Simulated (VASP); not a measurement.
**CuO: single point with HSE06**

Crystal: CuO.

```xyz
4
Lattice="2.3464 -1.7142 0.0000 2.3464 1.7142 0.0000 -0.8519 0.0000 5.0659" Properties=species:S:1:pos:R:3 pbc="T T T"
Cu    1.1732    0.8458    0.0000
Cu    0.7472   -0.8458    2.5329
O     2.0759   -0.2821    1.3181
O     1.6499    0.2821    3.8511
```

```
Program             : VASP 6.6.1
Task                : single point
Functional          : HSE06
Potentials or basis : VASP PAW PBE potentials, release 64 (Cu, O)
Cutoff              : 520 eV
k mesh              : 5 × 5 × 3
Occupations         : fermi-dirac, width 0.02 eV
Spin                : collinear spin
Starting moments    : [1.0, 1.0, 0.0, 0.0] μB
```

```json
{"Pressure": "2.1 GPa", "Largest force": "1.086 eV/Å", "Band gap on the k mesh": "2.17 eV (least direct gap 2.21 eV)", "Net moment": "2.00 μB per cell", "Site moments": "Cu +0.71; O +0.27 μB", "Valence electrons inside the program's atomic spheres": "Cu 9.85; O 5.05"}
```

Forces in eV/Å, atoms in the order of the input:
```
Cu  -0.792  0.234  0.704
Cu  -0.792 -0.234  0.704
O    0.792  0.203 -0.704
O    0.792 -0.203 -0.704
```

Stress tensor (GPa, compression positive):
```
 1.93  0.00 -0.70
 0.00  2.36  0.00
-0.70  0.00  1.94
```

Levels at points of the mesh, in eV from the valence-band top:
Spin up:
```tsv
k point	band 15	band 16	band 17	band 18	band 19	band 20	band 21	band 22
(0.00, 0.00, 0.00)	-2.78	-2.36	-0.57	0.00	3.21	7.92	10.33	15.51
```
Spin down:
```csv
k point,band 14,band 15,band 16,band 17,band 18,band 19
"(0.00, 0.00, 0.00)",-2.09,-1.94,-1.36,3.22,3.58,4.27
```

It took 90 min on 4 MPI ranks on Intel(R) Xeon(R) Platinum 8259CL CPU @ 2.50GHz (Skylake/Cascade Lake) (shared host), peak memory 0.32 GiB a rank.

Caveat: the k points lie up to 0.46 Å⁻¹ apart; the PAW data sets were made with another functional, which shifts forces and pressure a little. A k mesh can miss the band edges.
